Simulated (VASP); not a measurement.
# SiGe2N4 (Pm) in VASP: single point with PBE

Aim: the single point of SiGe2N4 with PBE.

Program: VASP 6.6.1. These are calculated values, not measurements. Logs are shortened: lines on timing, memory, paths and dates and some standing lists are left out, and cuts for length are marked.

## Step 1: The cell of the first run

Symmetry: Pm, No. 6, monoclinic system. The conventional cell has a = 7.969 Å, b = 3.049 Å, c = 7.974 Å, α = 90.00°, β = 119.98°, γ = 90.00°. Si (site symmetry m) has 4 N at 1.74 to 1.78 Å within 2.3 Å. Within 2.3 Å of Si (site symmetry m) lie 4 N at 1.75 to 1.78 Å. Within 2.5 Å of Ge (site symmetry m) lie 4 N at 1.86 to 1.89 Å. Within 2.4 Å of Ge (site symmetry m) lie 4 N at 1.84 to 1.85 Å. Ge (site symmetry m) has 4 N at 1.83 to 1.85 Å within 2.4 Å. Within 2.4 Å of Ge (site symmetry m) lie 4 N at 1.83 to 1.87 Å. Within 2.3 Å of N (site symmetry m) lie 2 Si at 1.75 Å and 1 Ge at 1.85 Å. Within 2.4 Å of N (site symmetry m) lie 3 Ge at 1.84 to 1.86 Å.

## Step 2: Single point, PBE

The input, INCAR:

```
PREC = Accurate
ENCUT = 520
EDIFF = 1E-6
ISMEAR = -1
SIGMA = 0.02
LREAL = F
LASPH = T
NELM = 100
ALGO = Normal
ISIF = 2
LWAVE = F
LCHARG = F
GGA = PE
NBANDS = 65
```

The input, KPOINTS:

```
Automatic mesh
0
Gamma
  4 8 4
```

The input, POSCAR:

```
SiGe2N4
1.0
    7.9743282008      0.0000000000      0.0024826594
    0.0000000000      3.0485746040      0.0000000000
   -3.9850140543      0.0000000000      6.9014618829
Si Ge N
2 4 8
Direct
    0.5901291838      0.5000000000      0.8250819745
    0.2373837993      0.5000000000      0.4111687850
    0.8304789250      0.0000000000      0.2299897940
    0.7642961348      0.0000000000      0.5975275659
    0.1742097079      0.5000000000      0.7615151857
    0.4015443538      0.0000000000      0.1750147022
    0.3408118666      0.5000000000      0.6631919843
    0.6668656597      0.0000000000      0.3333807484
    0.7005474857      0.5000000000      0.6834340404
    0.6578475974      0.0000000000      0.9595676149
    0.0275089451      0.0000000000      0.6885113122
    0.9835913399      0.5000000000      0.2997636456
    0.3020753898      0.0000000000      0.3437516832
    0.3227096112      0.5000000000      0.0281009638
```

Potentials or basis: VASP PAW PBE potentials, release 64 (Si, Ge_d, N).

Run with:

```bash
$ cat potpaw_PBE.64/Si/POTCAR potpaw_PBE.64/Ge_d/POTCAR potpaw_PBE.64/N/POTCAR > POTCAR
$ mpirun -np 1 vasp_std > vasp.out
```

OUTCAR:

```text
PREC = Accurate
   ENCUT = 520
   EDIFF = 1E-6
   ISMEAR = -1
   LREAL = F
   LASPH = T
   NELM = 100
   ISIF = 2
   GGA = PE

 ion  position               nearest neighbor table
   1  0.590  0.500  0.825-   9 1.74   7 1.75  10 1.78  10 1.78   2 3.09
   2  0.237  0.500  0.411-   7 1.75  12 1.76  13 1.78  13 1.78   1 3.09
   3  0.830  0.000  0.230-  12 1.86  12 1.86   8 1.86  10 1.89
   4  0.764  0.000  0.598-   9 1.84   9 1.84   8 1.84  11 1.85
   5  0.174  0.500  0.762-  11 1.83  11 1.83  14 1.84   7 1.85
   6  0.402  0.000  0.175-  14 1.83  14 1.83   8 1.84  13 1.87
   7  0.341  0.500  0.663-   1 1.75   2 1.75   5 1.85
   8  0.667  0.000  0.333-   4 1.84   6 1.84   3 1.86
   9  0.701  0.500  0.683-   1 1.74   4 1.84   4 1.84
  10  0.658  0.000  0.960-   1 1.78   1 1.78   3 1.89
  11  0.028  0.000  0.689-   5 1.83   5 1.83   4 1.85
  12  0.984  0.500  0.300-   2 1.76   3 1.86   3 1.86
  13  0.302  0.000  0.344-   2 1.78   2 1.78   6 1.87
  14  0.323  0.500  0.028-   6 1.83   6 1.83   5 1.84

  LATTYP: Found a simple monoclinic cell.
 ALAT       =     7.9693483507
 B/A-ratio  =     0.3825375012
 C/A-ratio  =     1.0005396427
 COS(beta)  =    -0.4996450393

  Lattice vectors:

 A1 = (  -3.9850140543,   0.0000000000,   6.9014618829)
 A2 = (   0.0000000000,   3.0485746040,   0.0000000000)
 A3 = (  -3.9893141465,   0.0000000000,  -6.9039445423)

Analysis of symmetry for initial positions (statically):
=====================================================================
 Subroutine PRICEL returns:
 Original cell was already a primitive cell.

 Routine SETGRP: Setting up the symmetry group for a
 simple monoclinic supercell.

 Subroutine GETGRP returns: Found  2 space group operations
 (whereof  2 operations were pure point group operations)
 out of a pool of  4 trial point group operations.

The static configuration has the point symmetry C_1h.

Analysis of symmetry for dynamics (positions and initial velocities):
=====================================================================
 Subroutine PRICEL returns:
 Original cell was already a primitive cell.

 Routine SETGRP: Setting up the symmetry group for a
 simple monoclinic supercell.

 Subroutine GETGRP returns: Found  2 space group operations
 (whereof  2 operations were pure point group operations)
 out of a pool of  4 trial point group operations.
[... 136 lines left out ...]
   NELECT =     104.0000    total number of electrons
   NUPDOWN=      -1.0000    fix difference up-down
   EMIN   =  10.00;   EMAX   =-10.00  energy-range for DOS
   EFERMI =   0.00;   METHOD = LEGACY
   ISMEAR =    -1;   SIGMA  =   0.02  broadening in eV -4-tet -1-fermi 0-gaus
   EFERMI_NEDOS =   21; number of points for ismear=-14 and -15
   IALGO  =     38    algorithm
   IMIX   =      4    mixing-type and parameters
     AMIX     =   0.40;   BMIX     =  1.00
     AMIX_MAG =   1.60;   BMIX_MAG =  1.00
  volume/ion in A,a.u.               =      11.99        80.89
  Fermi-wavevector in a.u.,A,eV,Ry     =   1.395777  2.637635 26.506766  1.948192
  Thomas-Fermi vector in A             =   2.519195
   LORBIT       =      0    0 simple, 1 ext, 2 COOP (PROOUT), +10 PAW based schemes
   GGA     = PE    functional components
   LHFCALC =     F    Hartree Fock is set to
   AEXX    =    0.0000 exact exchange contribution
   IVDW    =     0    specifies the selected vdW correction
   LEPSILON=     F    determine dielectric tensor
   LRPA    =     F    only Hartree local field effects (RPA)
 non-spin polarized calculation
  energy-cutoff  :      520.00
  volume of cell :      167.81
 maximum number of plane-waves:      4543
   NGX = 29   NGY = 11   NGZ = 29

 number of electron     104.0000002 magnetization

 Free energy of the ion-electron system (eV)
  ---------------------------------------------------
  ext. energy  EPLUGINS =         0.00000000
  ---------------------------------------------------
  free energy    TOTEN  =      -100.83352989 eV

  energy without entropy =     -100.83352989  energy(sigma->0) =     -100.83352989

 E-fermi :   5.7975     XC(G=0): -10.7334

 val. band max:        5.3694495022   @ k =  -0.0000   0.0000   0.5000
 cond. band min:       7.9803918898   @ k =   0.0000   0.0000   0.0000
 fundamental gap:      2.6109423876
 Fermi energy:         5.7975122974

 k-point     1 :       0.0000    0.0000    0.0000
  band No.  band energies     occupation
      1     -19.2137      2.00000
      2     -19.1462      2.00000
      3     -19.1316      2.00000
      4     -19.1024      2.00000
      5     -19.0999      2.00000
      6     -19.0743      2.00000
[... 1597 lines left out ...]
     63      12.6709      0.00000
     64      12.8247      0.00000

 [... further k-points ...]

 [bands above 64 left out]

------------------------ aborting loop because EDIFF is reached ----------------------------------------

  FORCE on cell =-STRESS in cart. coord.  units (eV):
  Direction    XX          YY          ZZ          XY          YZ          ZX
  --------------------------------------------------------------------------------------
  -------------------------------------------------------------------------------------
  Total       -0.4710493     -0.5556414     -0.4519130      0.0000000      0.0000000     -0.0032071
  in kB       -4.4974549     -5.3051183     -4.3147465      0.0000000      0.0000000     -0.0306207
  external PRESSURE =      -4.7057732 kB  Pullay stress =       0.0000000 kB

 VOLUME and BASIS-vectors are now :
 -----------------------------------------------------------------------------
  energy-cutoff  :      520.00
  volume of cell :      167.81
      direct lattice vectors                 reciprocal lattice vectors
     7.974328201  0.000000000  0.002482659     0.125379874  0.000000000  0.072396337
     0.000000000  3.048574604  0.000000000     0.000000000  0.328022151  0.000000000
    -3.985014054  0.000000000  6.901461883    -0.000045103  0.000000000  0.144870794

 POSITION                                       TOTAL-FORCE (eV/Angst)
 -----------------------------------------------------------------------------------
      1.41792      1.52429      5.69574         0.000729      0.000000     -0.006523
      0.25446      1.52429      2.83826        -0.008681      0.000000      0.002070
      5.70600      0.00000      1.58933        -0.000459      0.000000      0.010153
      3.71359      0.00000      4.12571         0.012674      0.000000      0.001415
     -1.64544      1.52429      5.25600        -0.005548      0.000000      0.000908
      2.50461      0.00000      1.20885         0.006883      0.000000     -0.009853
      0.07492      1.52429      4.57784        -0.020641      0.000000      0.009825
      3.98928      0.00000      2.30247        -0.007444      0.000000      0.002687
      2.86290      1.52429      4.71843         0.019230      0.000000     -0.014967
      1.42200      0.00000      6.62405         0.005856      0.000000      0.010693
     -2.52436      0.00000      4.75180         0.003517      0.000000      0.011208
      6.64892      1.52429      2.07125        -0.016797      0.000000     -0.011503
      1.03899      0.00000      2.37314         0.011878      0.000000     -0.013561
      2.46141      1.52429      0.19474        -0.001198      0.000000      0.007449
 -----------------------------------------------------------------------------------
    total drift:                                0.000472      0.000000      0.001942

  FREE ENERGIE OF THE ION-ELECTRON SYSTEM (eV)
  ---------------------------------------------------
  free  energy   TOTEN  =      -100.8335298904 eV

  energy  without entropy=     -100.8335298904  energy(sigma->0) =     -100.83352989
```

Run time: 17 min. Hardware: 1 thread of Intel Xeon 8259CL, shared host; peak memory 0.54 GiB.

What came out:

```yaml
Free_energy: -100.8335 eV
Pressure: -0.5 GPa
Largest_force: 0.024 eV/Å
Band_gap_on_the_k_mesh: 2.61 eV
```

Forces in eV/Å, atoms in the order of the input:
```
Si   0.001  0.000 -0.007
Si  -0.009  0.000  0.002
Ge   0.000  0.000  0.010
Ge   0.013  0.000  0.001
Ge  -0.006  0.000  0.001
Ge   0.007  0.000 -0.010
N   -0.021  0.000  0.010
N   -0.007  0.000  0.003
N    0.019  0.000 -0.015
N    0.006  0.000  0.011
N    0.004  0.000  0.011
N   -0.017  0.000 -0.012
N    0.012  0.000 -0.014
N   -0.001  0.000  0.007
```

Stress tensor (GPa, compression positive):
```
-0.45  0.00  0.00
 0.00 -0.53  0.00
 0.00  0.00 -0.43
```

A k mesh can miss the band edges.
